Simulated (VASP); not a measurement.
Here is a VASP 6.6.1 calculation.

Contents of INCAR:

```
ALGO = Normal
EDIFF = 1E-6
ENCUT = 500
GGA = PS
GGA_COMPAT = F
ISIF = 2
ISMEAR = -1
ISPIN = 2
LASPH = T
LCHARG = T
LELF = T
LORBIT = 11
LREAL = F
LVHAR = T
LWAVE = F
MAGMOM = 1 -1
NBANDS = 16
NELM = 200
PREC = Accurate
SIGMA = 0.08
```

KPOINTS

```
k-points
0
Gamma
  11 11 11
```

File POSCAR:

```
As
1.0
    0.0000000000      3.0012590729      3.0012590729
    3.0012590729      0.0000000000      3.0012590729
    3.0012590729      3.0012590729      0.0000000000
As
2
Direct
   -0.1250000000     -0.1250000000     -0.1250000000
    0.1250000000      0.1250000000      0.1250000000
```

Potentials or basis: VASP PAW PBE potentials, release 64 (As).

The run is started by

```sh
$ cat potpaw_PBE.64/As/POTCAR > POTCAR
$ mpirun -np 1 vasp_std > vasp.out
```

Task: Estimate the net moment.

Result: 0.00 μB per cell.

Task: Predict the pressure.

Result: 0.2 GPa.

Caveat: the PAW data sets were made with another functional, which shifts forces and pressure a little.

The PBEsol single point behind this (2 atoms in its input) took 66 s on one MPI rank of Intel Xeon (Emerald Rapids). The host was shared, so the time is rough.
